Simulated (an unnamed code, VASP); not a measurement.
AlAs: VASP beside the unnamed code

```
CELL_PARAMETERS angstrom
0.00000 2.83893 2.83893
2.83893 0.00000 2.83893
2.83893 2.83893 0.00000
ATOMIC_POSITIONS crystal
Al 0.00000 0.00000 0.00000
As 0.25000 0.25000 0.25000
```

Alike in both runs: task single point; functional PBE-based global hybrid with a share of 0.75 of exact exchange; k mesh 4 × 4 × 4; no spin polarisation.

```csv
,VASP,unnamed code
version,VASP 6.6.1,unnamed code
potentials or method,"VASP PAW PBE potentials, release 64 (Al, As_d)",plane waves
plane-wave cutoff (eV),400,420
occupations,"gaussian, width 0.01 eV",fixed
valence electrons in the cell,18,18
```

```csv
,VASP,unnamed code,unnamed code less VASP
gap on the k mesh at the Fermi level (eV),5.75,5.65,-0.108
```

VASP's potentials were made for PBE, not for PBE-based global hybrid. The unnamed code's warnings: stress exchange threshold loose, stress scf threshold loose.

The k mesh is coarse, so the values compare programs but aren't converged.

How long it took:

- unnamed code: 5.4 s of wall time on 4 threads (processor not recorded), started by `dft run input.yaml --threads 4 --pin off --max-ram 3686MiB --backend cpu --events-out ev --progress --plain --runs-dir out`.

Each run was timed once on a host shared with other jobs, which can slow it. A time includes anything else that the run computed. The unnamed code was a development build.
